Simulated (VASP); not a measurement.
Input of a VASP 6.6.1 run:

Contents of INCAR:

```
PREC     = Accurate       # precision mode
ENCUT    = 400            # plane-wave cutoff, eV
EDIFF    = 1E-6           # SCF threshold, eV
ISMEAR   = 0              # smearing method
SIGMA    = 0.03           # smearing width, eV
LREAL    = False          # projectors in reciprocal space
LASPH    = True           # aspherical terms in the spheres
NELM     = 120            # most SCF steps
ALGO     = Normal         # electronic algorithm
ISIF     = 2              # what is computed and relaxed
LWAVE    = False          # write WAVECAR
LCHARG   = True           # write CHGCAR
LDIPOL   = True         
IDIPOL   = 3            
DIPOL    = 0.5 0.5 0.500
GGA      = PS             # functional
LELF     = True           # ELF
LVHAR    = True         
LVACPOTAV= True         
NBANDS   = 106            # bands
GGA_COMPAT= False        
NELMDL   = -8
```

KPOINTS

```
Automatic mesh
0
Gamma
  4 3 1
```

POSCAR

```
InAs
1.0
    4.2977397595      0.0000000000      0.0000000000
    0.0000000000      7.0490965215      0.0000000000
    0.0000000000      0.0000000000     30.1284734214
In As
10 10
Direct
    0.5000000000     -0.0556708513      0.2524537841
    0.0000000000      0.5200390120      0.2706369340
    0.0000000000      0.0051703069      0.3574051616
    0.5000000000      0.5076499535      0.3963764324
    0.5000000000      0.0047665072      0.4802110599
    1.0000000000      0.5047666037      0.5197892599
    1.0000000000      0.0076499167      0.6036239450
    0.5000000000      0.5051698361      0.6425952746
    0.5000000000      0.0200392331      0.7293637828
    1.0000000000      0.4443302129      0.7475472709
    0.5000000000      0.6047802176      0.2233165753
    0.0000000000      0.1354564474      0.2741591672
    0.0000000000      0.6296635697      0.3550208325
    0.5000000000      0.1324203107      0.3980105529
    0.5000000000      0.6307242063      0.4789773503
    1.0000000000      0.1307241601      0.5210233335
    1.0000000000      0.6324200010      0.6019901284
    0.5000000000      0.1296630695      0.6449800023
    0.5000000000      0.6354566068      0.7258415841
    1.0000000000      0.1047806801      0.7766842342
```

Potentials or basis: VASP PAW PBE potentials, release 64 (In_d, As).

The run is started by

```console
$ cat potpaw_PBE.64/In_d/POTCAR potpaw_PBE.64/As/POTCAR > POTCAR
$ mpirun -np 1 vasp_std > vasp.out
```

Estimate the largest force.

0.024 eV/Å.

Predict the band gap on the k mesh.

0.29 eV.

Forces in eV/Å, atoms in the order of the input:
```
In   0.000  0.006 -0.003
In   0.000 -0.014  0.002
In   0.000 -0.004  0.006
In   0.000  0.001 -0.002
In   0.000  0.007 -0.009
In   0.000  0.007  0.009
In   0.000  0.001  0.002
In   0.000 -0.004 -0.006
In   0.000 -0.014 -0.002
In   0.000  0.006  0.003
As   0.000 -0.010 -0.022
As   0.000  0.015 -0.003
As   0.000  0.003 -0.003
As   0.000  0.002  0.003
As   0.000 -0.007  0.000
As   0.000 -0.007  0.000
As   0.000  0.002 -0.003
As   0.000  0.003  0.003
As   0.000  0.015  0.003
As   0.000 -0.010  0.022
```

Caveat: semilocal functionals underestimate gaps, and a narrow one can read as zero; the PAW data sets were made with another functional, which shifts forces and pressure a little; spin-orbit coupling is left out, which moves the levels of the heavy elements.

Timing: the PBEsol single point behind this (20 atoms in its input) took 14 min (wall time) on one MPI rank of AMD EPYC 7R43 (Zen 3). The host was shared with other jobs, which can slow a run.
